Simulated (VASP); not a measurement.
Here is a VASP 6.6.1 calculation.

The input INCAR:

```
SYSTEM = TiN
PREC = Accurate
ENCUT = 600
EDIFF = 1E-6
ISMEAR = -1
SIGMA = 0.1
LREAL = .False.
LASPH = .True.
NELM = 120
ALGO = Normal
ISIF = 2
LWAVE = .False.
LCHARG = .False.
GGA = PS
NBANDS = 16
GGA_COMPAT = .False.
```

Contents of KPOINTS:

```
Automatic mesh
0
Gamma
  9 9 9
  0 0 0
```

The input POSCAR:

```
TiN
1.0
    0.0000000000      2.1190000000      2.1190000000
    2.1190000000      0.0000000000      2.1190000000
    2.1190000000      2.1190000000      0.0000000000
Ti N
1 1
Direct
    0.0000000000      0.0000000000      0.0000000000
    0.5000000000      0.5000000000      0.5000000000
```

Potentials or basis: VASP PAW PBE potentials, release 64 (Ti_sv, N).

Run with:

```sh
$ cat potpaw_PBE.64/Ti_sv/POTCAR potpaw_PBE.64/N/POTCAR > POTCAR
$ mpirun -np 1 vasp_std > vasp.out
```

Q: Estimate the pressure.

A: -6.5 GPa.

Q: Predict the band gap on the k mesh.

A: Zero (an odd number of electrons rules out a gap without spin polarisation).

Caveat: the cell stands under tension; the PAW data sets were made with another functional, which shifts forces and pressure a little; an odd number of electrons without spin polarisation forces a metal; a magnetic or distorted state may lie lower.

Timing: the PBEsol single point behind this (2 atoms in its input) took 38 s on one MPI rank of Intel Xeon 8259CL. The host was shared, so the time is rough.
